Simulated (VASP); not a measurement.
# AlNi3 in VASP: a series of runs

The runs below take AlNi3 through single point, with PBE.

Everything below comes from runs of VASP 6.6.1. Logs are shortened: lines on timing, memory, paths and dates and some standing lists are left out, and cuts for length are marked.

### 1 The cell of the first run

It takes space group Cmmm (No. 65, orthorhombic). The conventional cell has a = 5.147 Å, b = 6.596 Å, c = 2.690 Å, α = 90.00°, β = 90.00°, γ = 90.00°. Al (site symmetry mmm) has 12 Ni at 2.49 to 3.30 Å and 2 Al at 2.69 Å within 3.3 Å. Ni (site symmetry 2/m) has 4 Al at 2.49 Å and 10 Ni at 2.49 to 3.30 Å within 3.3 Å. Within 3.3 Å of Ni (site symmetry mmm) lie 10 Ni at 2.49 to 2.69 Å and 4 Al at 2.57 to 3.30 Å.

### 2 Single point, PBE, collinear spin, ferromagnetic start

File INCAR:

```
SYSTEM = AlNi3
ALGO = Fast
EDIFF = 1E-6
ENCUT = 520
GGA = PE
ISIF = 2
ISMEAR = 0
ISPIN = 2
LASPH = .TRUE.
LCHARG = .FALSE.
LMAXMIX = 4
LORBIT = 11
LREAL = .FALSE.
LWAVE = .FALSE.
MAGMOM = 0 2 2 2
NBANDS = 28
NELM = 150
PREC = Accurate
SIGMA = 0.1
```

File KPOINTS:

```
k-points
0
G
  4 4 6
  0 0 0
```

File POSCAR:

```
AlNi3
1.0
    2.5736449647     -3.2979600000      0.0000000000
    2.5736449647      3.2979600000      0.0000000000
    0.0000000000      0.0000000000      2.6898452087
Al Ni
1 3
Direct
    0.0000000000      0.0000000000      0.5000000000
    0.0000000000      0.5000000000      0.0000000000
    0.5000000000      0.5000000000      0.5000000000
    0.5000000000      0.0000000000      0.0000000000
```

Potentials or basis: VASP PAW PBE potentials, release 64 (Al, Ni).

Launch:

```sh
$ cat potpaw_PBE.64/Al/POTCAR potpaw_PBE.64/Ni/POTCAR > POTCAR
$ mpirun -np 1 vasp_std > vasp.out
```

OUTCAR:

```text
SYSTEM = AlNi3
   EDIFF = 1E-6
   ENCUT = 520
   GGA = PE
   ISIF = 2
   ISMEAR = 0
   ISPIN = 2
   LASPH = .TRUE.
   LORBIT = 11
   LREAL = .FALSE.
   NELM = 150
   PREC = Accurate

 ion  position               nearest neighbor table
   1  0.000  0.000  0.500-   2 2.49   4 2.49   2 2.49   4 2.49   2 2.49   2 2.49   4 2.49   4 2.49
                             3 2.57   3 2.57
   2  0.000  0.500  0.000-   1 2.49   3 2.49   1 2.49   3 2.49   1 2.49   1 2.49   3 2.49   3 2.49
                             4 2.57   4 2.57
   3  0.500  0.500  0.500-   2 2.49   4 2.49   2 2.49   4 2.49   4 2.49   4 2.49   2 2.49   2 2.49
                             1 2.57   1 2.57
   4  0.500  0.000  0.000-   1 2.49   3 2.49   1 2.49   3 2.49   3 2.49   3 2.49   1 2.49   1 2.49
                             2 2.57   2 2.57

  LATTYP: Found a base centered orthorhombic cell.
 ALAT       =     5.1472899294
 B/A-ratio  =     1.2814354914
 C/A-ratio  =     0.5225750338

  Lattice vectors:

 A1 = (   2.5736449647,  -3.2979600000,   0.0000000000)
 A2 = (   2.5736449647,   3.2979600000,   0.0000000000)
 A3 = (   0.0000000000,   0.0000000000,   2.6898452087)

Analysis of symmetry for initial positions (statically):
=====================================================================
 Subroutine PRICEL returns:
 Original cell was already a primitive cell.

 Routine SETGRP: Setting up the symmetry group for a
 base centered orthorhombic supercell.

 Subroutine GETGRP returns: Found  8 space group operations
 (whereof  8 operations were pure point group operations)
 out of a pool of  8 trial point group operations.

The static configuration has the point symmetry D_2h.

Analysis of symmetry for dynamics (positions and initial velocities):
=====================================================================
 Subroutine PRICEL returns:
 Original cell was already a primitive cell.

 Routine SETGRP: Setting up the symmetry group for a
 base centered orthorhombic supercell.

 Subroutine GETGRP returns: Found  8 space group operations
 (whereof  8 operations were pure point group operations)
 out of a pool of  8 trial point group operations.

The dynamic configuration has the point symmetry D_2h.

Analysis of structural, dynamic, and magnetic symmetry:
=====================================================================
 Subroutine PRICEL returns:
 Original cell was already a primitive cell.

 Routine SETGRP: Setting up the symmetry group for a
 base centered orthorhombic supercell.

 Subroutine GETGRP returns: Found  8 space group operations
 (whereof  8 operations were pure point group operations)
 out of a pool of  8 trial point group operations.

The overall configuration has the point symmetry D_2h.

 Subroutine INISYM returns: Found  8 space group operations
 (whereof  8 operations are pure point group operations),
 and found     1 'primitive' translations

----------------------------------------------------------------------------------------

                                     Primitive cell

  volume of cell :      45.6616

  direct lattice vectors                    reciprocal lattice vectors
     2.573644965 -3.297960000  0.000000000     0.194276991 -0.151608873  0.000000000
     2.573644965  3.297960000  0.000000000     0.194276991  0.151608873  0.000000000
     0.000000000  0.000000000  2.689845209     0.000000000  0.000000000  0.371768605

  length of vectors
     4.183322671  4.183322671  2.689845209     0.246432140  0.246432140  0.371768605

  position of ions in fractional coordinates (direct lattice)
     0.000000000  0.000000000  0.500000000
     0.000000000  0.500000000  0.000000000
     0.500000000  0.500000000  0.500000000
     0.500000000  0.000000000  0.000000000

  ion indices of the primitive-cell ions
   primitive index   ion index
                 1           1
                 2           2
                 3           3
                 4           4

----------------------------------------------------------------------------------------

 KPOINTS: k-points

Automatic generation of k-mesh.
 Grid dimensions read from file:
 generate k-points for:    4    4    6

 Generating k-lattice:

  Cartesian coordinates                     Fractional coordinates (reciprocal lattice)
     0.048569248 -0.037902218  0.000000000     0.250000000  0.000000000  0.000000000
     0.048569248  0.037902218  0.000000000     0.000000000  0.250000000  0.000000000
     0.000000000  0.000000000  0.061961434     0.000000000  0.000000000  0.166666667

  Length of vectors
     0.061608035  0.061608035  0.061961434

  Shift w.r.t. Gamma in fractional coordinates (k-lattice)
     0.000000000  0.000000000  0.000000000

 Subroutine IBZKPT returns following result:
 ===========================================

 Found     28 irreducible k-points:

 Following reciprocal coordinates:
            Coordinates               Weight
  0.000000  0.000000  0.000000      1.000000
  0.250000  0.000000  0.000000      4.000000
  0.500000  0.000000  0.000000      2.000000
  0.250000  0.250000  0.000000      2.000000
  0.500000  0.250000  0.000000      4.000000
 -0.250000  0.250000  0.000000      2.000000
[... 16 lines left out ...]
  0.250000  0.000000  0.500000      4.000000
  0.500000  0.000000  0.500000      2.000000
 [... further k-points ...]
   k-points           NKPTS =     28   k-points in BZ     NKDIM =     28   number of bands    NBANDS=     28
   number of dos      NEDOS =    301   number of ions     NIONS =      4
   total plane-waves  NPLWV =  20480
   dimension x,y,z NGX =    32 NGY =   32 NGZ =   20
   dimension x,y,z NGXF=    64 NGYF=   64 NGZF=   40
   ions per type =               1   3
   NGX,Y,Z   is equivalent  to a cutoff of  12.72, 12.72, 12.36 a.u.
   NGXF,Y,Z  is equivalent  to a cutoff of  25.43, 25.43, 24.72 a.u.
 SYSTEM =  AlNi3
   PREC   = accura    normal or accurate (medium, high low for compatibility)
   ISTART =      0    job   : 0-new  1-cont  2-samecut
   ICHARG =      2    charge: 1-file 2-atom 10-const
   ISPIN  =      2    spin polarized calculation?
   LNONCOLLINEAR =      F non collinear calculations
   LSORBIT =      F    spin-orbit coupling
   LASPH  =      T    aspherical Exc in radial PAW
   ENCUT  =  520.0 eV  38.22 Ry    6.18 a.u.   7.78  7.78  5.00*2*pi/ulx,y,z
   NELM   =    150;   NELMIN=  2; NELMDL= -5     # of ELM steps
   EDIFF  = 0.1E-05   stopping-criterion for ELM
   LREAL  =      F    real-space projection
   EDIFFG = 0.1E-04   stopping-criterion for IOM
   NSW    =      0    number of steps for IOM
   IBRION =     -1    ionic relax: 0-MD 1-quasi-New 2-CG
   NFREE  =      0    steps in history (QN), initial steepest desc. (CG)
   ISIF   =      2    stress and relaxation
   ISYM   =      2    0-nonsym 1-usesym 2-fastsym
   POTIM  = 0.5000    time-step for ionic-motion
   TEBEG  =    0.0;   TEEND  =   0.0 temperature during run
   PSTRESS=    0.0 pullay stress
   NELECT =      33.0000    total number of electrons
   NUPDOWN=      -1.0000    fix difference up-down
   EMIN   =  10.00;   EMAX   =-10.00  energy-range for DOS
   EFERMI =   0.00;   METHOD = LEGACY
   ISMEAR =     0;   SIGMA  =   0.10  broadening in eV -4-tet -1-fermi 0-gaus
   EFERMI_NEDOS =   21; number of points for ismear=-14 and -15
   IALGO  =     68    algorithm
   IMIX   =      4    mixing-type and parameters
     AMIX     =   0.40;   BMIX     =  1.00
     AMIX_MAG =   1.60;   BMIX_MAG =  1.00
  volume/ion in A,a.u.               =      11.42        77.03
  Fermi-wavevector in a.u.,A,eV,Ry     =   1.469137  2.776267 29.366329  2.158364
  Thomas-Fermi vector in A             =   2.584551
   LORBIT       =     11    0 simple, 1 ext, 2 COOP (PROOUT), +10 PAW based schemes
   GGA     = PE    functional components
   LHFCALC =     F    Hartree Fock is set to
   AEXX    =    0.0000 exact exchange contribution
   IVDW    =     0    specifies the selected vdW correction
   LEPSILON=     F    determine dielectric tensor
   LRPA    =     F    only Hartree local field effects (RPA)
 spin polarized calculation
 RMM-DIIS sequential band-by-band and
 Gauss-broadening in eV      SIGMA  =   0.10
  energy-cutoff  :      520.00
  volume of cell :       45.66
 maximum number of plane-waves:      1250
   NGX = 15   NGY = 15   NGZ = 11

 number of electron      33.0000020 magnetization       0.4884794

 Free energy of the ion-electron system (eV)
  ---------------------------------------------------
  ext. energy  EPLUGINS =         0.00000000
  ---------------------------------------------------
  free energy    TOTEN  =       -21.60440412 eV

  energy without entropy =      -21.58771059  energy(sigma->0) =      -21.59605736

 E-fermi :   9.5084     XC(G=0): -12.6192

 val. band max:        9.4966138019   @ k =   0.5000   0.0000   0.3333
 cond. band min:       9.5312005608   @ k =   0.5000   0.2500   0.5000
 fundamental gap:      0.0345867589
 Fermi energy:         9.5084216616

 spin component 1

 k-point     1 :       0.0000    0.0000    0.0000
  band No.  band energies     occupation
      1      -0.6245      1.00000
      2       4.8559      1.00000
      3       5.5847      1.00000
      4       5.6963      1.00000
      5       6.2045      1.00000
      6       7.1089      1.00000
[... 733 lines left out ...]
     27      21.6829      0.00000
     28      24.8007      0.00000

 [... further k-points ...]

 spin component 2

 k-point     1 :       0.0000    0.0000    0.0000
  band No.  band energies     occupation
      1      -0.6325      1.00000
      2       4.9278      1.00000
      3       5.7209      1.00000
      4       5.8002      1.00000
      5       6.2979      1.00000
      6       7.3274      1.00000
[... 733 lines left out ...]
     27      21.7264      0.00000
     28      24.8057      0.00000

 [... further k-points ...]

------------------------ aborting loop because EDIFF is reached ----------------------------------------

  FORCE on cell =-STRESS in cart. coord.  units (eV):
  Direction    XX          YY          ZZ          XY          YZ          ZX
  --------------------------------------------------------------------------------------
  -------------------------------------------------------------------------------------
  Total        0.0833161     -0.0762599      0.2007264      0.0000000      0.0000000      0.0000000
  in kB        2.9234014     -2.6758131      7.0430985      0.0000000      0.0000000      0.0000000
  external PRESSURE =       2.4302289 kB  Pullay stress =       0.0000000 kB

 VOLUME and BASIS-vectors are now :
 -----------------------------------------------------------------------------
  energy-cutoff  :      520.00
  volume of cell :       45.66
      direct lattice vectors                 reciprocal lattice vectors
     2.573644965 -3.297960000  0.000000000     0.194276991 -0.151608873  0.000000000
     2.573644965  3.297960000  0.000000000     0.194276991  0.151608873  0.000000000
     0.000000000  0.000000000  2.689845209     0.000000000  0.000000000  0.371768605

 POSITION                                       TOTAL-FORCE (eV/Angst)
 -----------------------------------------------------------------------------------
      0.00000      0.00000      1.34492         0.000000      0.000000      0.000000
      1.28682      1.64898      0.00000         0.000000      0.000000      0.000000
      2.57364      0.00000      1.34492        -0.000000     -0.000000      0.000000
      1.28682     -1.64898      0.00000         0.000000     -0.000000      0.000000
 -----------------------------------------------------------------------------------
    total drift:                                0.000000      0.000000     -0.000000

  FREE ENERGIE OF THE ION-ELECTRON SYSTEM (eV)
  ---------------------------------------------------
  free  energy   TOTEN  =       -21.6044041204 eV

  energy  without entropy=      -21.5877105896  energy(sigma->0) =      -21.59605736

 total charge

# of ion       s       p       d       tot
------------------------------------------
    1        0.411   0.407   0.000   0.818
    2        0.478   0.504   8.401   9.383
    3        0.479   0.480   8.349   9.308
    4        0.478   0.504   8.401   9.383
--------------------------------------------------
tot          1.847   1.896  25.150  28.893

 magnetization (x)

# of ion       s       p       d       tot
------------------------------------------
    1        0.003  -0.003   0.000  -0.000
    2       -0.002  -0.005   0.086   0.079
    3       -0.000  -0.004   0.351   0.346
    4       -0.002  -0.005   0.086   0.079
--------------------------------------------------
tot         -0.002  -0.016   0.524   0.505
```

It took 43 s on 1 thread of Intel Xeon Platinum 8488C (Sapphire Rapids), shared host; peak memory 0.19 GiB.

Results:

- Free energy: -21.6044 eV
- Pressure: 0.2 GPa
- Net moment: 0.49 μB per cell
- Site moments: Al -0.00; Ni +0.08, +0.35 (each value once) μB
- Valence electrons inside the program's atomic spheres: Al 0.82; Ni 9.38, 9.31 (each value once)

Levels at points of the mesh, in eV from the Fermi level:
Spin up:
| k point | band 15 | band 16 | band 17 | band 18 | band 19 | band 20 |
| --- | --- | --- | --- | --- | --- | --- |
| (0.00, 0.00, 0.00) | -0.82 | -0.30 | -0.22 | -0.08 | 3.14 | 3.64 |
| (0.50, 0.00, 0.00) | -1.04 | -0.80 | -0.14 | 1.18 | 1.69 | 5.12 |
| (0.50, 0.50, 0.00) | -1.25 | -1.21 | -1.02 | -0.81 | 0.66 | 9.03 |
| (0.00, 0.00, 0.50) | -0.29 | -0.28 | 0.27 | 4.00 | 5.27 | 5.33 |
| (0.50, 0.00, 0.50) | -0.35 | -0.34 | 0.67 | 0.83 | 1.31 | 4.93 |
| (0.50, 0.50, 0.50) | -0.32 | -0.23 | -0.11 | -0.05 | 0.82 | 3.27 |
Spin down:
```csv
k point,band 13,band 14,band 15,band 16,band 17,band 18,band 19,band 20
"(0.00, 0.00, 0.00)",-0.98,-0.86,-0.61,-0.11,0.07,0.21,3.13,3.70
"(0.50, 0.00, 0.00)",-1.10,-1.09,-0.78,-0.63,0.14,1.19,1.81,5.13
"(0.50, 0.50, 0.00)",-1.20,-1.09,-0.93,-0.92,-0.81,-0.68,0.71,9.05
"(0.00, 0.00, 0.50)",-1.03,-0.90,-0.22,0.19,0.32,4.01,5.33,5.37
"(0.50, 0.00, 0.50)",-0.91,-0.31,-0.25,0.02,0.70,0.97,1.56,4.94
"(0.50, 0.50, 0.50)",-0.25,-0.23,-0.13,-0.07,-0.05,0.30,0.81,3.36
```

Caveat: the k points lie up to 0.39 Å⁻¹ apart.

(Part 1 of 2 ends here.)
